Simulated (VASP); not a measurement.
A run of VASP 6.6.1:

File INCAR:

```
SYSTEM = InGaSe
  PREC = Accurate
  ENCUT = 500
  EDIFF = 1E-7
  ISMEAR = 0
  SIGMA = 0.1
  LREAL = .False.
  LASPH = .True.
  NELM = 120
  ALGO = Normal
  ISIF = 3
  LWAVE = .False.
  LCHARG = .False.
  GGA = PE
  IBRION = 2
  NSW = 100
  EDIFFG = -0.01
  GGA_COMPAT = .False.
  NELMIN = 4
```

File KPOINTS:

```
regular mesh
0
Gamma
  12 12 8
  0 0 0
```

Contents of POSCAR:

```
InGaSe
1.0
    4.1459957891      0.0000000000      0.0000000000
   -2.0729978946      3.5905376774      0.0000000000
    0.0000000000      0.0000000000      5.1761401576
In Ga Se
1 1 1
Direct
    0.0000000000      0.0000000000      0.3398008816
    0.6666666667      0.3333333333      0.9661977176
    0.3333333333      0.6666666667      0.6940014008
```

Potentials or basis: VASP PAW PBE potentials, release 64 (In_d, Ga_d, Se).

Run with:

```console
$ cat potpaw_PBE.64/In_d/POTCAR potpaw_PBE.64/Ga_d/POTCAR potpaw_PBE.64/Se/POTCAR > POTCAR
$ mpirun -np 1 vasp_std > vasp.out
```

Hardware: 1 thread of Oxide Virtual Turin-like Processor (shared host).

Question: Estimate the wall time of this run.

Answer: Wall time 22 min on 1 thread of Oxide Virtual Turin-like Processor (shared host), peak memory 0.33 GiB. Counts: scf iterations 117, k points 131, ion steps 16.
